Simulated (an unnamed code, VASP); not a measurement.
# One calculation of AlGa3N4, two programs

```xyz
16
Lattice="0.0000 -4.4676 0.0000 0.0000 0.0000 -4.4676 8.9353 -0.3722 0.3722" Properties=species:S:1:pos:R:3 pbc="T T T"
Al    7.2711   -4.4676   -4.4676
Al    2.8034   -4.4676   -4.4676
Ga    0.5696   -2.2338   -4.4676
Ga    5.0373   -2.2338   -4.4676
Ga    0.5696   -4.4676   -2.2338
Ga    5.0373   -4.4676   -2.2338
Ga    7.2711   -2.2338   -2.2338
Ga    2.8034   -2.2338   -2.2338
N     1.7090   -1.0944   -3.3732
N     6.1766   -1.0944   -3.3732
N     1.7090   -3.3732   -1.0944
N     6.1766   -3.3732   -1.0944
N     8.3655   -1.0944   -1.0944
N     3.8979   -1.0944   -1.0944
N     8.3655   -3.3732   -3.3732
N     3.8979   -3.3732   -3.3732
```

Alike in both runs: task single point; functional PBEsol; k mesh 6 × 6 × 3; occupations gaussian, width 0.05 eV; no spin polarisation.

|  | VASP | unnamed code |
| --- | --- | --- |
| version | VASP 6.6.1 | unnamed code |
| potentials or method | VASP PAW PBE potentials, release 64 (Al, Ga_d, N) | scalar-relativistic, plane waves, PAW |
| plane-wave cutoff (eV) | 520 | 420 |
| valence electrons in the cell | 124 | 124 |

```tsv
	VASP	unnamed code	unnamed code less VASP
gap on the k mesh at the Fermi level (eV)	2.20	2.18	-0.012
least direct gap on the mesh (eV)	2.20	2.18	-0.012
pressure (GPa)	10.5	10.8	+0.30
traceless stress, the component that is largest in VASP (GPa)	14.68	14.86	+0.180
rms of the force components (eV/Å)	3.481	3.537	+0.0562
```

VASP's potentials were made for PBE, not for PBEsol. Atom by atom the forces differ by 0.057 eV/Å (rms over components).

Run times:

- unnamed code: 23 s of wall time on 2 threads of an Arm Neoverse V1, started by `dft run input.yaml --threads 2 --pin off --max-ram 5120MiB --backend cpu --events-out ev --progress --plain --runs-dir out`.

Each time is that of a single run on a host shared with other jobs, which can slow it. A time includes anything else that the run computed. The unnamed code was a development build.
